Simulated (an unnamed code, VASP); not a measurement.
# WSe2 in VASP and in the unnamed code

Contents of INCAR:

```
ALGO = Normal
DIPOL = 0.5 0.5 0.390
EDIFF = 1E-6
ENCUT = 520
GGA = PE
IDIPOL = 3
ISIF = 2
ISMEAR = 0
IVDW = 12
LASPH = T
LCHARG = F
LDIPOL = T
LREAL = F
LWAVE = F
NBANDS = 35
NELM = 100
PREC = Accurate
SIGMA = 0.05
```

Contents of KPOINTS:

```
k-points
0
Gamma
  9 9 1
```

File POSCAR:

```
WSe2
1.0
    3.2854926209      0.0000000000      0.0000000000
   -1.6427463104      2.8453200736      0.0000000000
    0.0000000000      0.0000000000     24.2386466044
Se W
4 2
Direct
    0.3333333333      0.6666666667      0.1856539300
    0.3333333333      0.6666666667      0.3246601772
    0.3333333333      0.6666666667      0.4550304925
    0.3333333333      0.6666666667      0.5940367397
    0.6666666667      0.3333333333      0.2551570536
    0.6666666667      0.3333333333      0.5245336161
```

Input for the unnamed code:

```yaml
crystal:
  lattice:
    - [3.2854926209, 0.0, 0.0]
    - [-1.6427463104, 2.8453200736, 0.0]
    - [0.0, 0.0, 24.2386466044]
  atoms:
    - { symbol: Se, position: [0.3333333333, 0.6666666667, 0.18565393] }
    - { symbol: W, position: [0.6666666667, 0.3333333333, 0.2551570536] }
    - { symbol: Se, position: [0.3333333333, 0.6666666667, 0.3246601772] }
    - { symbol: Se, position: [0.3333333333, 0.6666666667, 0.4550304925] }
    - { symbol: W, position: [0.6666666667, 0.3333333333, 0.5245336161] }
    - { symbol: Se, position: [0.3333333333, 0.6666666667, 0.5940367397] }
basis:
  ecutwfc: 420
kpoints:
  mp_grid: { grid: [9, 9, 1] }
hamiltonian:
  xc: pbe
  pseudopotentials: { kind: paw, paw: { folder: soft_1 } }
  dispersion: d3bj
scf:
  occupations: { method: gaussian, width: 0.05 }
output:
  forces: true
  eigenvalues: true
efield:
  axis: 3
  dipole_correction: true
  ramp_width: 0.04
```

Alike in both runs: task single point; functional PBE; dispersion D3(BJ); k mesh 9 × 9 × 1; occupations gaussian, width 0.05 eV; no spin polarisation.

|  | VASP | unnamed code |
| --- | --- | --- |
| version | VASP 6.6.1 | unnamed code |
| potentials or method | VASP PAW PBE potentials, release 64 (Se, W_sv) | scalar-relativistic, plane waves, PAW |
| plane-wave cutoff (eV) | 520 | 420 |
| valence electrons in the cell | 52 | 92 |

```tsv
	VASP	unnamed code	unnamed code less VASP
gap on the k mesh at the Fermi level (eV)	1.28	1.28	+0.004
least direct gap on the mesh (eV)	1.62	1.62	+0.004
rms of the force components (eV/Å)	0.143	0.157	+0.0148
```

VASP's potentials hold 52 valence electrons a cell and the unnamed code's 92, so a difference there can come from the potentials and not from the codes.

Spin-orbit coupling is off throughout.

Run times:

|  | VASP | unnamed code |
| --- | --- | --- |
| wall time | not given | 20 s |
| run on | 1 core | 2 threads |
| processor | Intel Xeon 6975P-C (Granite Rapids) | Intel Xeon at 2.5 GHz (Skylake/Cascade Lake) |
| launch command | `mpirun -np 1 vasp_std > vasp.out` | `dft run input.yaml --threads 2 --pin off --max-ram 6144MiB --backend cpu --events-out ev --progress --plain --runs-dir out` |

Each run was timed once on a host shared with other jobs, which can slow it. A time includes anything else that the run computed. The unnamed code was a development build. These times show the scale of the cost.
